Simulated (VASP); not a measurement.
# Si4N5 (a cell with a defect) in VASP: further runs, part 2 of 2

VASP 6.6.1.

### Step 3. Single point, PBE

Input file INCAR:

```
SYSTEM = Si4N5
  ALGO = Normal
  EDIFF = 1E-6
  ENCUT = 520
  GGA = PE
  GGA_COMPAT = .False.
  ISIF = 2
  ISMEAR = -1
  LASPH = .True.
  LCHARG = .False.
  LREAL = .False.
  LWAVE = .False.
  NBANDS = 80
  NELECT = 120.0
  NELM = 120
  PREC = Accurate
  SIGMA = 0.01
```

Input file KPOINTS:

```
Automatic mesh
0
Gamma
  1 1 1
  0.25 0.25 0.25
```

Input file POSCAR:

```
Si4N5
1.0
    7.6639217100      0.0000000000      0.0000000000
   -3.8319608600      6.6371509000      0.0000000000
    0.0000000000      0.0000000000      5.8525451500
Si N
12 15
Direct
    0.2371273850      0.8704634092      0.3970011235
    0.4567354456      0.3333493593      0.1234095563
    0.8376689926      0.5993042888      0.1280571069
    0.1377623795      0.4479229183      0.3640284603
    0.5870674009      0.7707739476      0.3724157515
    0.7672496566      0.1701573487      0.1186434247
    0.2184383959      0.7913290023      0.8434260435
    0.4158966548      0.2328229421      0.6252505374
    0.8202224405      0.5982972302      0.6234058698
    0.1699704705      0.3941032891      0.8664073271
    0.5896287156      0.7618833858      0.8691869724
    0.7659166421      0.1690166484      0.6220261282
    0.3293814872      0.6985890587      0.3601000840
    0.6829312339      0.3420461632      0.1197672093
    0.9801065031      0.6898803521      0.3787888762
    0.3071736237      1.2070816410      0.3530694676
    0.6280246365      0.6490983955      0.1282853837
    0.0281079558      0.3393769456      0.1141602470
    0.7020853749      0.0290431848      0.3675761476
    0.3296838221      0.6562097300      0.8751524113
    0.6768792523      0.3394858779      0.6262319907
    0.9694054865      0.6935213723      0.8764439861
    0.3265838096      0.9778564775      0.6573623785
    0.6483264639      0.6836623226      0.6163764495
    0.3301993201      0.2981624239      0.8687251221
    0.0306718273      0.3381708558      0.6161973821
    0.7055195025      0.0225049878      0.8736127392
```

Potentials or basis: VASP PAW PBE potentials, release 64 (Si, N).

Command:

```console
cat potpaw_PBE.64/Si/POTCAR potpaw_PBE.64/N/POTCAR > POTCAR
mpirun -np 1 vasp_std > vasp.out
```

OUTCAR:

```text
SYSTEM = Si4N5
   EDIFF = 1E-6
   ENCUT = 520
   GGA = PE
   ISIF = 2
   ISMEAR = -1
   LASPH = .True.
   LREAL = .False.
   NELECT = 120.0
   NELM = 120
   PREC = Accurate

 ion  position               nearest neighbor table
   1  0.237  0.870  0.397-  23 1.70  15 1.76  13 1.79  16 2.37   7 2.67   8 2.75   4 2.94   9 3.11
                             3 3.13   5 3.14
   2  0.457  0.333  0.123-  14 1.70  16 1.72  25 1.72  17 2.10   3 2.59  10 2.89   8 2.99   8 3.01

[... 715 lines left out ...]
  Total      -24.3390287    -38.5761903    -24.6719244      7.1371718     -0.4281820     -1.0286302
  in kB     -130.9894447   -207.6119721   -132.7810455     38.4113181     -2.3044192     -5.5359523
  external PRESSURE =    -157.1274874 kB  Pullay stress =       0.0000000 kB

 VOLUME and BASIS-vectors are now :
 -----------------------------------------------------------------------------
  energy-cutoff  :      520.00
  volume of cell :      297.70
      direct lattice vectors                 reciprocal lattice vectors
     7.663921710  0.000000000  0.000000000     0.130481500  0.075333529  0.000000000
    -3.831960860  6.637150900  0.000000000     0.000000000  0.150667058  0.000000000
     0.000000000  0.000000000  5.852545150     0.000000000  0.000000000  0.170865833

 POSITION                                       TOTAL-FORCE (eV/Angst)
 -----------------------------------------------------------------------------------
     -1.51826      5.77740      2.32347        -0.042214     -0.091715      0.049587
      2.22300      2.21249      0.72226         0.035033      0.007866     -0.120207
      4.12332      3.97767      0.74946         0.094521     -0.009834      0.020071
     -0.66062      2.97293      2.13049        -0.027402      0.033437      0.030351
      1.54566      5.11574      2.17958        -0.033226     -0.123675      0.063591
      5.22810      1.12936      0.69437         0.107305      0.076723     -0.021114
[... 19 lines left out ...]
     -1.06079      2.24449      3.60632        -0.111034     -0.075768      0.105148
      5.32081      0.14937      5.11286        -0.050260      0.087620      0.050013
 -----------------------------------------------------------------------------------
    total drift:                               -0.001003     -0.000434      0.000481

  FREE ENERGIE OF THE ION-ELECTRON SYSTEM (eV)
  ---------------------------------------------------
  free  energy   TOTEN  =      -234.5553351358 eV

  energy  without entropy=     -234.5553351358  energy(sigma->0) =     -234.55533514
```

OSZICAR:

```text
N       E                     dE             d eps       ncg     rms          rms(c)
DAV:   1     0.547930315824E+03    0.54793E+03   -0.58879E+04   968   0.138E+03
DAV:   2    -0.209525067929E+03   -0.75746E+03   -0.72937E+03  1176   0.291E+02
DAV:   3    -0.263424019554E+03   -0.53899E+02   -0.53499E+02  1160   0.813E+01
DAV:   4    -0.264603650736E+03   -0.11796E+01   -0.11748E+01  1256   0.125E+01
DAV:   5    -0.264631454255E+03   -0.27804E-01   -0.27761E-01  1184   0.186E+00    0.394E+01
DAV:   6    -0.234905849111E+03    0.29726E+02   -0.11385E+02  1104   0.319E+01    0.176E+01
DAV:   7    -0.234696838027E+03    0.20901E+00   -0.60923E+00  1224   0.839E+00    0.848E+00
DAV:   8    -0.234563057328E+03    0.13378E+00   -0.46937E-01  1192   0.281E+00    0.358E+00
DAV:   9    -0.234552859220E+03    0.10198E-01   -0.10948E-01  1184   0.140E+00    0.513E-01
DAV:  10    -0.234553473647E+03   -0.61443E-03   -0.19876E-02  1192   0.577E-01    0.368E-01
DAV:  11    -0.234554726159E+03   -0.12525E-02   -0.38064E-03  1120   0.268E-01    0.227E-01
DAV:  12    -0.234555254681E+03   -0.52852E-03   -0.79298E-04  1120   0.126E-01    0.703E-02
DAV:  13    -0.234555318704E+03   -0.64023E-04   -0.24426E-04  1160   0.624E-02    0.247E-02
DAV:  14    -0.234555330032E+03   -0.11328E-04   -0.31878E-05  1144   0.256E-02    0.128E-02
DAV:  15    -0.234555333423E+03   -0.33908E-05   -0.12272E-05  1160   0.142E-02    0.552E-03
DAV:  16    -0.234555334757E+03   -0.13340E-05   -0.19848E-06   856   0.608E-03    0.239E-03
DAV:  17    -0.234555335136E+03   -0.37884E-06   -0.60127E-07   728   0.306E-03
   1 F= -.23455534E+03 E0= -.23455534E+03  d E =-.244420E-13
```

stdout:

```text
POSCAR found type information on POSCAR SiN
 POSCAR found :  2 types and      27 ions
 scaLAPACK will be used
 -----------------------------------------------------------------------------
|                                                                             |
|                                                                             |
|     You have a (more or less) 'large supercell' and for larger cells it     |
|     might be more efficient to use real-space projection operators.         |
|     Therefore, try LREAL= Auto in the INCAR file.                           |
|     Mind: For very accurate calculation, you might also keep the            |
|     reciprocal projection scheme (i.e. LREAL=.FALSE.).                      |
|                                                                             |
 -----------------------------------------------------------------------------

 LDA part: xc-table for (Slater+PW92), standard interpolation
 POSCAR, INCAR and KPOINTS ok, starting setup
 FFT: planning ... GRIDC
 FFT: planning ... GRID_SOFT
 FFT: planning ... GRID
 WAVECAR not read
 entering main loop
 the old and the new charge density differ
 old charge density:   123.00000 new  120.00000
    0.394E+01
```

Wall time 7.7 min (1 thread of Intel Xeon (Emerald Rapids), shared host); peak memory 0.46 GiB.

What came out:

```
Free energy   : -234.5553 eV
Largest force : 0.239 eV/Å
```

Forces in eV/Å, atoms in the order of the input:
```
Si  -0.042 -0.092  0.050
Si   0.035  0.008 -0.120
Si   0.095 -0.010  0.020
Si  -0.027  0.033  0.030
Si  -0.033 -0.124  0.064
Si   0.107  0.077 -0.021
Si  -0.098  0.023 -0.042
Si   0.017 -0.010  0.151
Si  -0.028  0.063  0.057
Si  -0.061 -0.018 -0.037
Si   0.069 -0.071 -0.007
Si   0.144  0.123 -0.054
N    0.059 -0.045  0.005
N   -0.033 -0.051 -0.081
N   -0.026  0.088 -0.221
N    0.049  0.008 -0.014
N   -0.008  0.083  0.040
N   -0.092 -0.090  0.027
N   -0.014  0.091  0.008
N   -0.017 -0.034  0.019
N   -0.014 -0.052 -0.092
N    0.072 -0.030 -0.002
N   -0.046 -0.019  0.013
N   -0.007  0.045  0.034
N    0.062 -0.009  0.019
N   -0.111 -0.076  0.105
N   -0.050  0.088  0.050
```

Caveat: the cell carries a net charge on a neutralising background, which shifts energy and pressure; the cell is charged against a uniform background, so pressure and absolute levels hang on convention.
